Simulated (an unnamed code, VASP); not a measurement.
**ZnO in VASP and in the unnamed code**

```
Zn O
1.0
     3.24931    0.00000    0.00000
    -1.62465    2.81398    0.00000
     0.00000    0.00000    5.20571
Zn O
2 2
Cartesian
  0.0000 1.8760 2.6029
  1.6247 0.9380 0.0000
  1.6247 0.9380 1.9730
  0.0000 1.8760 4.5759
```

Alike in both runs: task single point; functional PBE; k mesh 12 × 12 × 6; occupations gaussian, width 0.05 eV; no spin polarisation.

```csv
,VASP,unnamed code
version,VASP 6.6.1,unnamed code
potentials or method,"VASP PAW PBE potentials, release 64 (Zn, O_h)","scalar-relativistic, plane waves, PAW"
plane-wave cutoff (eV),1340,420
valence electrons in the cell,36,36
```

The unnamed code gave:

- gap on the k mesh at the Fermi level (eV): 0.80
- pressure (GPa): 4.9
- traceless stress, the component that is largest in VASP (GPa): 1.14
- rms of the force components (eV/Å): 0.040

Q: What did VASP give for the same quantities?

A: gap on the k mesh at the Fermi level (eV): 0.79; pressure (GPa): 5.8; traceless stress, the component that is largest in VASP (GPa): 1.18; rms of the force components (eV/Å): 0.042.

Atom by atom the forces differ by 0.002 eV/Å (rms over components). The functional is the same, so the differences come from potentials, cutoffs and numerics.

Time and hardware:

- unnamed code: 38 s of wall time on 1 thread of an Arm Neoverse V2, started by `dft run input.yaml --threads 1 --pin off --max-ram 2560MiB --backend cpu --events-out ev --progress --plain --runs-dir out`.

Each run was timed once on a host shared with other jobs, which can slow it. A time includes anything else that the run computed. The unnamed code was a development build. These times show the scale of the cost.
